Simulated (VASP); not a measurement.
Wanted: the native input for a VASP 6.6.1 run.

```yaml
Task: single point
Functional: PBEsol
Potentials_or_basis: VASP PAW PBE potentials, release 64 (Al, Co)
Cutoff: 520 eV
k_mesh: 22 × 22 × 22
Occupations: gaussian, width 0.15 eV
Spin: no spin polarisation
Dipole_correction: no
Further_INCAR_settings: ALGO = Fast; EDIFF = 1e-06; NBANDS = 13
```

The structure of AlCo lies in POSCAR:

```
AlCo
1.0
    3.1048440893      0.0000000000      0.0000000000
    0.0000000000      2.8225855357      0.0000000000
    0.0000000000      0.0000000000      2.8225855357
Al Co
1 1
Direct
    0.0000000000      0.0000000000      0.0000000000
    0.5000000000      0.5000000000      0.5000000000
```

This cell differs from its parent crystal: strain +0.1000 x Voigt [1, 0, 0, 0, 0, 0].

The input as run:

INCAR

```
ALGO     = Fast           # electronic algorithm
EDIFF    = 1E-6           # SCF threshold, eV
ENCUT    = 520            # plane-wave cutoff, eV
GGA      = PS             # functional
ISIF     = 2              # what is computed and relaxed
ISMEAR   = 0              # smearing method
LASPH    = T              # aspherical terms in the spheres
LCHARG   = F              # write CHGCAR
LREAL    = F              # projectors in reciprocal space
LWAVE    = F              # write WAVECAR
NBANDS   = 13             # bands
NELM     = 100            # most SCF steps
PREC     = Accurate       # precision mode
SIGMA    = 0.15           # smearing width, eV
```

KPOINTS

```
k-points
0
Gamma
  22 22 22
```

Potentials or basis: VASP PAW PBE potentials, release 64 (Al, Co).

Command:

```sh
$ cat potpaw_PBE.64/Al/POTCAR potpaw_PBE.64/Co/POTCAR > POTCAR
$ mpirun -np 1 vasp_std > vasp.out
```

It gave:

```
Pressure               : -14.4 GPa
Band gap on the k mesh : zero (bands 6 and 7 overlap by 2.62 eV)
```

Caveat: the cell differs from its parent crystal (strain +0.1000 x Voigt [1, 0, 0, 0, 0, 0]); the cell stands under tension; the PAW data sets were made with another functional, which shifts forces and pressure a little; the run has no spin polarisation.

Run time: 2.8 min on 1 thread of Intel(R) Xeon(R) Platinum 8259CL CPU @ 2.50GHz (Skylake/Cascade Lake), on a shared host, peak memory 0.41 GiB.
